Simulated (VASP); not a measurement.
Write the native input for VASP 6.6.1 that does the following.

| Quantity | Value |
| --- | --- |
| Task | electric field gradients |
| Functional | PBE |
| Potentials or basis | VASP PAW PBE potentials, release 64 (C) |
| Cutoff | 520 eV |
| k mesh | 20 × 20 × 20 |
| Occupations | fermi-dirac, width 0.08 eV |
| Spin | no spin polarisation |
| Dipole correction | no |
| Further INCAR settings | ALGO = Normal; EDIFF = 1e-08; NBANDS = 11 |

The structure of C lies in POSCAR:

```
C
1.0
    0.0178340000      1.7923170000      1.7923170000
    1.7923170000      0.0178340000      1.7923170000
    1.7923170000      1.7923170000      0.0178340000
C
2
Direct
    0.5000000000      0.5000000000      0.5000000000
    0.7500000000      0.7500000000      0.7500000000
```

This cell differs from its parent crystal: equal xy, yz and zx shear strains of +1 %.

One way to write it, as run:

INCAR

```
  PREC = Accurate
  ENCUT = 520
  EDIFF = 1E-8
  ISMEAR = -1
  SIGMA = 0.08
  LREAL = F
  LASPH = T
  NELM = 100
  ALGO = Normal
  ISIF = 2
  LWAVE = F
  LCHARG = F
  GGA = PE
  LEFG = T
  NBANDS = 11
```

KPOINTS

```
Automatic mesh
0
Gamma
  20 20 20
```

Potentials or basis: VASP PAW PBE potentials, release 64 (C).

Command:

```console
$ cat potpaw_PBE.64/C/POTCAR > POTCAR
$ mpirun -np 1 vasp_std > vasp.out
```

Results of the run:

```yaml
Pressure: 2.6 GPa
Largest_force: 0.042 eV/Å
Band_gap_on_the_k_mesh: 4.12 eV (least direct gap 5.27 eV)
Largest_electric_field_gradient_by_atom: C +2.2 V/Å²
```

Caveat: the cell differs from its parent crystal (equal xy, yz and zx shear strains of +1 %); without QUAD_EFG the Cq values of the log hold for a quadrupole moment of 1 mb, not for the nuclei.

Wall time 72 s on 1 thread of Intel(R) Xeon(R) Platinum 8488C (Sapphire Rapids), on a shared host, peak memory 0.18 GiB.
